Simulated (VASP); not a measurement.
# ZnS: single point with PBE

ZnS:

```xyz
2
Lattice="0.0000 2.6662 2.6662 2.6662 0.0000 2.6662 2.6662 2.6662 0.0000" Properties=species:S:1:pos:R:3 pbc="T T T"
Zn    1.3331    1.3331    1.3331
S     0.0000    0.0000    0.0000
```

```json
{
 "Program": "VASP 6.6.1",
 "Task": "single point",
 "Functional": "PBE",
 "Potentials or basis": "VASP PAW PBE potentials, release 64 (Zn, S)",
 "Cutoff": "500 eV",
 "k mesh": "12 × 12 × 12",
 "Occupations": "gaussian, width 0.02 eV",
 "Spin": "no spin polarisation",
 "Dipole correction": "no",
 "Further INCAR settings": "ALGO = Normal; EDIFF = 1e-06; NBANDS = 16"
}
```

| Property | Result |
| --- | --- |
| Pressure | 5.1 GPa |
| Band gap on the k mesh | 2.29 eV |

Levels at points of the mesh, in eV from the valence-band top:
```tsv
k point	band 5	band 6	band 7	band 8	band 9	band 10	band 11	band 12	band 13	band 14
(0.00, 0.00, 0.00)	-5.96	-5.96	0.00	0.00	0.00	2.29	6.37	6.37	6.37	11.81
(0.50, 0.00, 0.00)	-5.93	-5.75	-5.55	-0.93	-0.93	3.39	6.90	6.90	9.02	12.36
(0.50, 0.50, 0.00)	-5.88	-5.73	-4.72	-2.37	-2.37	3.31	4.07	11.27	12.24	12.24
```

Wall time 31 s on 1 thread of Intel Xeon 8481C, with other jobs on the host, peak memory 0.18 GiB.

Caveat: the cell stands under pressure. A k mesh can miss the band edges.
